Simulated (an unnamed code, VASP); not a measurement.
Two plane-wave programs on Ta3N

POSCAR

```
Ta3N
1.0
    3.0747618715      0.0000000000      0.0000000000
   -1.5373809358      2.6628218913      0.0000000000
    0.0000000000      0.0000000000      7.1919401616
Ta N
3 1
Direct
    0.0000000000      0.0000000000      0.5000000000
    0.3333333333      0.6666666667      0.1755176138
    0.6666666667      0.3333333333      0.8244823862
    0.0000000000      0.0000000000      0.0000000000
```

Contents of INCAR.step1:

```
SYSTEM = Ta3N
ALGO = Normal
EDIFF = 1E-4
ENCUT = 520
GGA = PE
ISMEAR = 0
LASPH = .True.
LCHARG = .False.
LREAL = .False.
LWAVE = .True.
NBANDS = 27
NELM = 100
PREC = Accurate
SIGMA = 0.15
```

Contents of INCAR.step2:

```
SYSTEM = Ta3N
ALGO = Normal
EDIFF = 1E-7
ENCUT = 520
ISIF = 2
ISMEAR = 0
ISTART = 1
LASPH = .True.
LCHARG = .True.
LELF = .True.
LMIXTAU = .True.
LREAL = .False.
LVHAR = .True.
LWAVE = .False.
METAGGA = R2SCAN
NBANDS = 27
NELM = 100
PREC = Accurate
SIGMA = 0.15
```

File KPOINTS:

```
k-points
0
Gamma
  24 24 8
  0 0 0
```

Input for the unnamed code:

```yaml
crystal:
  lattice:
    - [3.0747618715, 0.0, 0.0]
    - [-1.5373809358, 2.6628218913, 0.0]
    - [0.0, 0.0, 7.1919401616]
  atoms:
    - { symbol: Ta, position: [0.0, 0.0, 0.5] }
    - { symbol: Ta, position: [0.3333333333, 0.6666666667, 0.1755176138] }
    - { symbol: Ta, position: [0.6666666667, 0.3333333333, 0.8244823862] }
    - { symbol: "N", position: [0.0, 0.0, 0.0] }
basis:
  ecutwfc: 500
kpoints:
  mp_grid: { grid: [24, 24, 8] }
hamiltonian:
  xc: r2scan
scf:
  occupations: { method: gaussian, width: 0.15 }
output:
  forces: true
  stress: true
  eigenvalues: true
```

Alike in both runs: task single point; functional r2SCAN; k mesh 24 × 24 × 8; occupations gaussian, width 0.15 eV; no spin polarisation.

|  | VASP | unnamed code |
| --- | --- | --- |
| version | VASP 6.6.1 | unnamed code |
| potentials or method | VASP PAW PBE potentials, release 64 (Ta_pv, N) | scalar-relativistic, plane waves, PAW |
| plane-wave cutoff (eV) | 520 | 500 |
| valence electrons in the cell | 38 | 44 |

```csv
,VASP,unnamed code,unnamed code less VASP
gap on the k mesh at the Fermi level (eV),none,none,-
pressure (GPa),1.4,0.4,-0.95
"traceless stress, the component that is largest in VASP (GPa)",7.75,7.81,+0.058
rms of the force components (eV/Å),0.218,0.248,+0.0303
```

VASP's potentials were made for PBE, not for r2SCAN. Atom by atom the forces differ by 0.030 eV/Å (rms over components). A gap of «none» marks a metal or a gap that the smearing closes. The functional is the same, so the differences come from potentials, cutoffs and numerics. VASP's potentials hold 38 valence electrons a cell and the unnamed code's 44, so a difference there can come from the potentials and not from the codes.

Neither program's run includes spin-orbit coupling.

Time and hardware:

- unnamed code: 130 s of wall time on 1 thread of an Intel Xeon at 2.5 GHz (Skylake/Cascade Lake), started by `dft run input.yaml --threads 1 --pin off --max-ram 2560MiB --backend cpu --events-out ev --progress --plain --runs-dir out`.

Each time is that of a single run on a shared host, so it is rough. A time includes anything else that the run computed. The unnamed code was a development build.
